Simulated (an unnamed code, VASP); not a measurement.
Two plane-wave programs on Si3Bi

```
Si Bi
1.0
     1.63601   -2.32677    0.00000
     1.63601    2.32677    0.00000
     0.00000    0.00000    9.30523
Si Bi
3 1
Direct
  0.50000 0.50000 0.75072
  0.00000 0.00000 0.50000
  0.50000 0.50000 0.24928
  0.00000 0.00000 0.00000
```

Change from the starting cell: species swapped into the ReW3 type (Cmmm, No. 65).

Alike in both runs: task single point; functional PBE; k mesh 6 × 6 × 2; occupations gaussian, width 0.1 eV; no spin polarisation.

```csv
,VASP,unnamed code
version,VASP 6.6.1,unnamed code
potentials or method,"VASP PAW PBE potentials, release 64 (Si, Bi_d)","scalar-relativistic, plane waves, PAW"
plane-wave cutoff (eV),520,420
valence electrons in the cell,27,27
```

|  | VASP | unnamed code | unnamed code less VASP |
| --- | --- | --- | --- |
| gap on the k mesh at the Fermi level (eV) | none | none | - |
| pressure (GPa) | 14.3 | 14.3 | +0.03 |
| traceless stress, the component that is largest in VASP (GPa) | 1.99 | 2.02 | +0.033 |
| rms of the force components (eV/Å) | 0.868 | 0.867 | -0.0014 |

Atom by atom the forces differ by 0.001 eV/Å (rms over components). A gap of «none» marks a metal or a gap that the smearing closes.

The k mesh is coarse, so the values compare programs but aren't converged. Spin-orbit coupling is off throughout.

Time and hardware:

- unnamed code: 1.1 s of wall time on 1 thread of an Intel Xeon 6975P-C (Granite Rapids), started by `dft run input.yaml --threads 1 --pin off --max-ram 2560MiB --backend cpu --events-out ev --progress --plain --runs-dir out`.

Each time is that of a single run on a shared host, so it is rough. A time includes anything else that the run computed. The unnamed code was a development build.
